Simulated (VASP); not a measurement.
# SmBiH3 (Pm-3m) in VASP: a series of runs

Runs on SmBiH3. Level: PBE. Tasks: single point, relaxation of cell and atoms.

Program: VASP 6.6.1. These are calculated values, not measurements. Logs are shortened: lines on timing, memory, paths and dates and some standing lists are left out, and cuts for length are marked.

## (1) The cell of the first run

It takes space group Pm-3m (No. 221, cubic). Conventional cell: a = 4.132 Å, b = 4.132 Å, c = 4.132 Å, α = 90.00°, β = 90.00°, γ = 90.00°. Within 3.8 Å of Sm (site symmetry m-3m) lie 12 H at 2.92 Å and 8 Bi at 3.58 Å. Within 2.7 Å of Bi (site symmetry m-3m) lie 6 H at 2.07 Å. H (site symmetry 4/mmm) has 2 Bi at 2.07 Å within 2.7 Å.

The cell was generated, and may not be a known phase.

## (2) Single point, PBE

INCAR

```
ALGO     = Normal         # electronic algorithm
EDIFF    = 1E-6           # SCF threshold, eV
ENCUT    = 500            # plane-wave cutoff, eV
GGA      = PE             # functional
GGA_COMPAT= F            
ISIF     = 2              # what is computed and relaxed
ISMEAR   = 0              # smearing method
LASPH    = T              # aspherical terms in the spheres
LCHARG   = F              # write CHGCAR
LMAXMIX  = 6              # l up to which the mixer works
LREAL    = F              # projectors in reciprocal space
LWAVE    = F              # write WAVECAR
NBANDS   = 22             # bands
NELM     = 200            # most SCF steps
PREC     = Accurate       # precision mode
SIGMA    = 0.1            # smearing width, eV
```

KPOINTS

```
k-points
0
Gamma
  4 4 4
```

POSCAR

```
SmBiH3
1.0
    4.1316027600      0.0000000000      0.0000000000
    0.0000000000      4.1316027600      0.0000000000
    0.0000000000      0.0000000000      4.1316027600
Sm Bi H
1 1 3
Direct
    0.5000000000      0.5000000000      0.5000000000
    0.0000000000      0.0000000000      0.0000000000
    0.5000000000      0.0000000000      0.0000000000
    0.0000000000      0.5000000000      0.0000000000
    0.0000000000      0.0000000000      0.5000000000
```

Potentials or basis: VASP PAW PBE potentials, release 64 (Sm_3, Bi_d, H), 4f in core.

Launch:

```bash
cat potpaw_PBE.64/Sm_3/POTCAR potpaw_PBE.64/Bi_d/POTCAR potpaw_PBE.64/H/POTCAR > POTCAR
mpirun -np 1 vasp_std > vasp.out
```

OUTCAR:

```text
EDIFF = 1E-6
   ENCUT = 500
   GGA = PE
   ISIF = 2
   ISMEAR = 0
   LASPH = T
   LREAL = F
   NELM = 200
   PREC = Accurate

 ion  position               nearest neighbor table
   1  0.500  0.500  0.500-   2 3.58   2 3.58   2 3.58   2 3.58   2 3.58   2 3.58   2 3.58   2 3.58

   2  0.000  0.000  0.000-   3 2.07   4 2.07   5 2.07   5 2.07   4 2.07   3 2.07   1 3.58   1 3.58
                             1 3.58   1 3.58   1 3.58   1 3.58   1 3.58   1 3.58
   3  0.500  0.000  0.000-   2 2.07   2 2.07
   4  0.000  0.500  0.000-   2 2.07   2 2.07
   5  0.000  0.000  0.500-   2 2.07   2 2.07

  LATTYP: Found a simple cubic cell.
 ALAT       =     4.1316027600

  Lattice vectors:

 A1 = (   4.1316027600,   0.0000000000,   0.0000000000)
 A2 = (   0.0000000000,   4.1316027600,   0.0000000000)
 A3 = (   0.0000000000,   0.0000000000,   4.1316027600)

Analysis of symmetry for initial positions (statically):
=====================================================================
 Subroutine PRICEL returns:
 Original cell was already a primitive cell.

 Routine SETGRP: Setting up the symmetry group for a
 simple cubic supercell.

 Subroutine GETGRP returns: Found 48 space group operations
 (whereof 48 operations were pure point group operations)
 out of a pool of 48 trial point group operations.

The static configuration has the point symmetry O_h .

Analysis of symmetry for dynamics (positions and initial velocities):
=====================================================================
 Subroutine PRICEL returns:
 Original cell was already a primitive cell.

 Routine SETGRP: Setting up the symmetry group for a
 simple cubic supercell.

 Subroutine GETGRP returns: Found 48 space group operations
 (whereof 48 operations were pure point group operations)
 out of a pool of 48 trial point group operations.

The dynamic configuration has the point symmetry O_h .

 Subroutine INISYM returns: Found 48 space group operations
 (whereof 48 operations are pure point group operations),
 and found     1 'primitive' translations

----------------------------------------------------------------------------------------

                                     Primitive cell

  volume of cell :      70.5270

  direct lattice vectors                    reciprocal lattice vectors
     4.131602760  0.000000000  0.000000000     0.242036822  0.000000000  0.000000000
     0.000000000  4.131602760  0.000000000     0.000000000  0.242036822  0.000000000
     0.000000000  0.000000000  4.131602760     0.000000000  0.000000000  0.242036822

  length of vectors
     4.131602760  4.131602760  4.131602760     0.242036822  0.242036822  0.242036822

  position of ions in fractional coordinates (direct lattice)
     0.500000000  0.500000000  0.500000000
     0.000000000  0.000000000  0.000000000
     0.500000000  0.000000000  0.000000000
     0.000000000  0.500000000  0.000000000
     0.000000000  0.000000000  0.500000000

  ion indices of the primitive-cell ions
   primitive index   ion index
                 1           1
                 2           2
                 3           3
                 4           4
                 5           5

----------------------------------------------------------------------------------------

 KPOINTS: k-points

Automatic generation of k-mesh.
 Grid dimensions read from file:
 generate k-points for:    4    4    4

 Generating k-lattice:

  Cartesian coordinates                     Fractional coordinates (reciprocal lattice)
     0.060509205  0.000000000  0.000000000     0.250000000  0.000000000  0.000000000
     0.000000000  0.060509205  0.000000000     0.000000000  0.250000000  0.000000000
     0.000000000  0.000000000  0.060509205     0.000000000  0.000000000  0.250000000

  Length of vectors
     0.060509205  0.060509205  0.060509205

  Shift w.r.t. Gamma in fractional coordinates (k-lattice)
     0.000000000  0.000000000  0.000000000

 Subroutine IBZKPT returns following result:
 ===========================================

 Found     10 irreducible k-points:

 Following reciprocal coordinates:
            Coordinates               Weight
  0.000000  0.000000  0.000000      1.000000
  0.250000  0.000000  0.000000      6.000000
  0.500000  0.000000  0.000000      3.000000
  0.250000  0.250000  0.000000     12.000000
  0.500000  0.250000  0.000000     12.000000
  0.500000  0.500000  0.000000      3.000000
  0.250000  0.250000  0.250000      8.000000
  0.500000  0.250000  0.250000     12.000000
  0.500000  0.500000  0.250000      6.000000
  0.500000  0.500000  0.500000      1.000000
   k-points           NKPTS =     10   k-points in BZ     NKDIM =     10   number of bands    NBANDS=     22
   number of dos      NEDOS =    301   number of ions     NIONS =      5
   total plane-waves  NPLWV =  27000
   dimension x,y,z NGX =    30 NGY =   30 NGZ =   30
   dimension x,y,z NGXF=    60 NGYF=   60 NGZF=   60
   ions per type =               1   1   3
   NGX,Y,Z   is equivalent  to a cutoff of  12.07, 12.07, 12.07 a.u.
   NGXF,Y,Z  is equivalent  to a cutoff of  24.14, 24.14, 24.14 a.u.
 SYSTEM =  unknown system
   PREC   = accura    normal or accurate (medium, high low for compatibility)
   ISTART =      0    job   : 0-new  1-cont  2-samecut
   ICHARG =      2    charge: 1-file 2-atom 10-const
   ISPIN  =      1    spin polarized calculation?
   LNONCOLLINEAR =      F non collinear calculations
   LSORBIT =      F    spin-orbit coupling
   LASPH  =      T    aspherical Exc in radial PAW
   ENCUT  =  500.0 eV  36.75 Ry    6.06 a.u.   7.53  7.53  7.53*2*pi/ulx,y,z
   NELM   =    200;   NELMIN=  2; NELMDL= -5     # of ELM steps
   EDIFF  = 0.1E-05   stopping-criterion for ELM
   LREAL  =      F    real-space projection
   EDIFFG = 0.1E-04   stopping-criterion for IOM
   NSW    =      0    number of steps for IOM
   IBRION =     -1    ionic relax: 0-MD 1-quasi-New 2-CG
   NFREE  =      0    steps in history (QN), initial steepest desc. (CG)
   ISIF   =      2    stress and relaxation
   ISYM   =      2    0-nonsym 1-usesym 2-fastsym
   POTIM  = 0.5000    time-step for ionic-motion
   TEBEG  =    0.0;   TEEND  =   0.0 temperature during run
   PSTRESS=    0.0 pullay stress
   NELECT =      29.0000    total number of electrons
   NUPDOWN=      -1.0000    fix difference up-down
   EMIN   =  10.00;   EMAX   =-10.00  energy-range for DOS
   EFERMI =   0.00;   METHOD = LEGACY
   ISMEAR =     0;   SIGMA  =   0.10  broadening in eV -4-tet -1-fermi 0-gaus
   EFERMI_NEDOS =   21; number of points for ismear=-14 and -15
   IALGO  =     38    algorithm
   IMIX   =      4    mixing-type and parameters
     AMIX     =   0.40;   BMIX     =  1.00
     AMIX_MAG =   1.60;   BMIX_MAG =  1.00
  volume/ion in A,a.u.               =      14.11        95.19
  Fermi-wavevector in a.u.,A,eV,Ry     =   1.217369  2.300494 20.163664  1.481988
  Thomas-Fermi vector in A             =   2.352692
   LORBIT       =      0    0 simple, 1 ext, 2 COOP (PROOUT), +10 PAW based schemes
   GGA     = PE    functional components
   LHFCALC =     F    Hartree Fock is set to
   AEXX    =    0.0000 exact exchange contribution
   IVDW    =     0    specifies the selected vdW correction
   LEPSILON=     F    determine dielectric tensor
   LRPA    =     F    only Hartree local field effects (RPA)
 non-spin polarized calculation
 Gauss-broadening in eV      SIGMA  =   0.10
  energy-cutoff  :      500.00
  volume of cell :       70.53
 maximum number of plane-waves:      1803
   NGX = 15   NGY = 15   NGZ = 15

 number of electron      28.9999990 magnetization

 Free energy of the ion-electron system (eV)
  ---------------------------------------------------
  ext. energy  EPLUGINS =         0.00000000
  ---------------------------------------------------
  free energy    TOTEN  =       -16.45249803 eV

  energy without entropy =      -16.43910241  energy(sigma->0) =      -16.44580022

 E-fermi :   6.0571     XC(G=0): -10.2646

 val. band max:        5.9835551685   @ k =   0.5000   0.2500   0.2500
 cond. band min:       6.1272895383   @ k =   0.5000   0.2500   0.2500
 fundamental gap:      0.1437343698
 Fermi energy:         6.0571028316

 k-point     1 :       0.0000    0.0000    0.0000
  band No.  band energies     occupation
      1     -36.2068      2.00000
      2     -17.0180      2.00000
      3     -17.0180      2.00000
      4     -16.9041      2.00000
      5     -16.9041      2.00000
      6     -16.9041      2.00000
[... 14 lines left out ...]
     21       8.2173      0.00000
     22      12.1872      0.00000

 k-point     2 :       0.2500    0.0000    0.0000
  band No.  band energies     occupation
      1     -36.2040      2.00000
      2     -17.0173      2.00000
      3     -16.9868      2.00000
      4     -16.9153      2.00000
      5     -16.9153      2.00000
      6     -16.9036      2.00000
[... 14 lines left out ...]
     21       9.2909      0.00000
     22      10.9797      0.00000

 k-point     3 :       0.5000    0.0000    0.0000
  band No.  band energies     occupation
      1     -36.2011      2.00000
      2     -17.0165      2.00000
      3     -16.9560      2.00000
      4     -16.9263      2.00000
      5     -16.9263      2.00000
      6     -16.9031      2.00000
[... 14 lines left out ...]
     21       9.9502      0.00000
     22      11.5894      0.00000

 k-point     4 :       0.2500    0.2500    0.0000
  band No.  band energies     occupation
      1     -36.2012      2.00000
      2     -17.0012      2.00000
      3     -16.9687      2.00000
      4     -16.9203      2.00000
      5     -16.9148      2.00000
      6     -16.9085      2.00000
[... 14 lines left out ...]
     21       9.3392      0.00000
     22      11.7003      0.00000

 k-point     5 :       0.5000    0.2500    0.0000
  band No.  band energies     occupation
      1     -36.1984      2.00000
      2     -16.9960      2.00000
      3     -16.9398      2.00000
      4     -16.9249      2.00000
      5     -16.9197      2.00000
      6     -16.9080      2.00000
[... 14 lines left out ...]
     21      11.7226      0.00000
     22      12.2631      0.00000

 k-point     6 :       0.5000    0.5000    0.0000
  band No.  band energies     occupation
      1     -36.1956      2.00000
      2     -16.9840      2.00000
      3     -16.9230      2.00000
      4     -16.9149      2.00000
      5     -16.9130      2.00000
      6     -16.9130      2.00000
[... 14 lines left out ...]
     21      10.1512      0.00000
     22      10.1512      0.00000

 k-point     7 :       0.2500    0.2500    0.2500
  band No.  band energies     occupation
      1     -36.1984      2.00000
      2     -16.9677      2.00000
      3     -16.9677      2.00000
      4     -16.9230      2.00000
      5     -16.9230      2.00000
      6     -16.9136      2.00000
[... 14 lines left out ...]
     21       9.2609      0.00000
     22      12.1738      0.00000

 k-point     8 :       0.5000    0.2500    0.2500
  band No.  band energies     occupation
      1     -36.1957      2.00000
      2     -16.9662      2.00000
      3     -16.9374      2.00000
      4     -16.9343      2.00000
      5     -16.9194      2.00000
      6     -16.9185      2.00000
[... 14 lines left out ...]
     21      11.0072      0.00000
     22      11.4970      0.00000

 k-point     9 :       0.5000    0.5000    0.2500
  band No.  band energies     occupation
      1     -36.1929      2.00000
      2     -16.9493      2.00000
      3     -16.9360      2.00000
      4     -16.9318      2.00000
      5     -16.9318      2.00000
      6     -16.9146      2.00000
[... 14 lines left out ...]
     21       9.9859      0.00000
     22      10.3703      0.00000

 k-point    10 :       0.5000    0.5000    0.5000
  band No.  band energies     occupation
      1     -36.1902      2.00000
      2     -16.9498      2.00000
      3     -16.9498      2.00000
      4     -16.9498      2.00000
      5     -16.9143      2.00000
      6     -16.9143      2.00000
[... 14 lines left out ...]
     21       9.5432      0.00000
     22      10.6866      0.00000

------------------------ aborting loop because EDIFF is reached ----------------------------------------

  FORCE on cell =-STRESS in cart. coord.  units (eV):
  Direction    XX          YY          ZZ          XY          YZ          ZX
  --------------------------------------------------------------------------------------
  -------------------------------------------------------------------------------------
  Total        3.5051703      3.5051703      3.5051703     -0.0000000      0.0000000      0.0000000
  in kB       79.6276740     79.6276740     79.6276740     -0.0000000      0.0000000      0.0000000
  external PRESSURE =      79.6276740 kB  Pullay stress =       0.0000000 kB

 VOLUME and BASIS-vectors are now :
 -----------------------------------------------------------------------------
  energy-cutoff  :      500.00
  volume of cell :       70.53
      direct lattice vectors                 reciprocal lattice vectors
     4.131602760  0.000000000  0.000000000     0.242036822  0.000000000  0.000000000
     0.000000000  4.131602760  0.000000000     0.000000000  0.242036822  0.000000000
     0.000000000  0.000000000  4.131602760     0.000000000  0.000000000  0.242036822

 POSITION                                       TOTAL-FORCE (eV/Angst)
 -----------------------------------------------------------------------------------
      2.06580      2.06580      2.06580         0.000000      0.000000      0.000000
      0.00000      0.00000      0.00000         0.000000      0.000000      0.000000
      2.06580      0.00000      0.00000         0.000000      0.000000      0.000000
      0.00000      2.06580      0.00000         0.000000      0.000000      0.000000
      0.00000      0.00000      2.06580         0.000000      0.000000      0.000000
 -----------------------------------------------------------------------------------
    total drift:                               -0.000000     -0.000000     -0.000000

  FREE ENERGIE OF THE ION-ELECTRON SYSTEM (eV)
  ---------------------------------------------------
  free  energy   TOTEN  =       -16.4524980333 eV

  energy  without entropy=      -16.4391024121  energy(sigma->0) =      -16.44580022
```

Wall time 8.2 s (1 thread of AMD EPYC 9R45 (Zen 5), shared host); peak memory 0.14 GiB.

What came out:

```yaml
Free_energy: -16.4525 eV
Pressure: 8.0 GPa
Band_gap_on_the_k_mesh: zero (an odd number of electrons rules out a gap without spin polarisation)
```

Caveat: the k points lie up to 0.38 Å⁻¹ apart, too coarse for converged energies and pressures of a metal; spin-orbit coupling is left out, which moves the levels of the heavy elements; the 4f electrons are frozen in the core, so they carry no moment and show no levels.

## (3) Single point, PBE

This run uses another cell than the first one, of 15.94 Å³/atom.

INCAR

```
PREC = Accurate
ENCUT = 500
EDIFF = 1E-6
ISMEAR = 0
SIGMA = 0.1
LREAL = False
LASPH = True
NELM = 200
ALGO = Normal
ISIF = 2
LWAVE = False
LCHARG = False
GGA = PE
NBANDS = 22
GGA_COMPAT = False
LMAXMIX = 6
```

KPOINTS

```
Automatic mesh
0
Gamma
  4 4 4
```

Changes to POSCAR since step 2:

```diff
@@ -2,5 +2,5 @@
 1.0
-    4.1316027600      0.0000000000      0.0000000000
-    0.0000000000      4.1316027600      0.0000000000
-    0.0000000000      0.0000000000      4.1316027600
+    4.3037145120      0.0000000000      0.0000000000
+    0.0000000000      4.3037145120      0.0000000000
+    0.0000000000      0.0000000000      4.3037145120
 Sm Bi H
```

Potentials or basis: VASP PAW PBE potentials, release 64 (Sm_3, Bi_d, H), 4f in core.

Launch:

```bash
cat potpaw_PBE.64/Sm_3/POTCAR potpaw_PBE.64/Bi_d/POTCAR potpaw_PBE.64/H/POTCAR > POTCAR
mpirun -np 1 vasp_std > vasp.out
```

Wall time 8 s (1 thread of AMD EPYC 9R45 (Zen 5), shared host); peak memory 0.15 GiB.

It converged, with:

* Free energy: -16.6586 eV
* Pressure: -0.2 GPa
* Band gap on the k mesh: zero (an odd number of electrons rules out a gap without spin polarisation)

Levels at points of the mesh, in eV from the Fermi level:
```csv
k point,band 13,band 14,band 15,band 16,band 17,band 18
"(0.00, 0.00, 0.00)",-1.41,-1.26,-1.26,-1.26,1.42,1.42
"(0.50, 0.00, 0.00)",-1.73,-1.73,-1.04,-0.54,1.71,1.99
"(0.50, 0.50, 0.00)",-2.27,-1.48,-0.27,0.69,0.69,2.83
"(0.50, 0.50, 0.50)",-6.76,1.45,1.45,1.45,2.85,2.85
```

Caveat: the k points lie up to 0.36 Å⁻¹ apart, too coarse for converged energies and pressures of a metal; spin-orbit coupling is left out, which moves the levels of the heavy elements; the 4f electrons are frozen in the core, so they carry no moment and show no levels. Spin polarisation is off, so any magnetic state and its effect on volume and gap are missing.

(Continued in part 2 of 2.)

The gap in the log of VASP goes by the Fermi energy; the results here count the filled bands.